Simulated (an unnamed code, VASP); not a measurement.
# As in VASP and in the unnamed code

```
As
1.0
    -2.90484    2.90484    2.90484
     2.90484   -2.90484    2.90484
     2.90484    2.90484   -2.90484
As
4
Cartesian
  0.2119 0.2119 0.2119
  -0.2119 2.6929 0.2119
  2.6929 0.2119 -0.2119
  0.2119 -0.2119 2.6929
```

Alike in both runs: functional PBE; k mesh 8 × 8 × 8; occupations gaussian, width 0.02 eV; no spin polarisation.

The unnamed code relaxed the structure, and its values are those at the end. VASP's run is a single point on that final structure, the one shown.

|  | VASP | unnamed code |
| --- | --- | --- |
| version | VASP 6.6.1 | unnamed code |
| potentials or method | VASP PAW PBE potentials, release 64 (As) | scalar-relativistic, plane waves, PAW |
| plane-wave cutoff (eV) | 520 | 420 |
| valence electrons in the cell | 20 | 60 |

VASP gave:

* gap on the k mesh at the Fermi level (eV): 0.81
* least direct gap on the mesh (eV): 1.38
* pressure (GPa): 0.2
* rms of the force components (eV/Å): 0.028

**Question.** Estimate the unnamed code's values.

**Answer.** gap on the k mesh at the Fermi level (eV): 0.82; least direct gap on the mesh (eV): 1.39; pressure (GPa): 0.0; rms of the force components (eV/Å): 0.000.

The functional is the same, so the differences come from potentials, cutoffs and numerics. VASP's potentials hold 20 valence electrons a cell and the unnamed code's 60, so a difference there can come from the potentials and not from the codes.

Run times:

- unnamed code: 81 s of wall time on 1 thread of an Intel Xeon at 2.5 GHz (Skylake/Cascade Lake), started by `dft run input.yaml --threads 1 --pin off --max-ram 2560MiB --backend cpu --events-out ev --progress --plain --runs-dir out`.

Each run was timed once on a host shared with other jobs, which can slow it. The unnamed code's time covers its whole relaxation, of 4 steps. The unnamed code was a development build. These times show the scale of the cost.
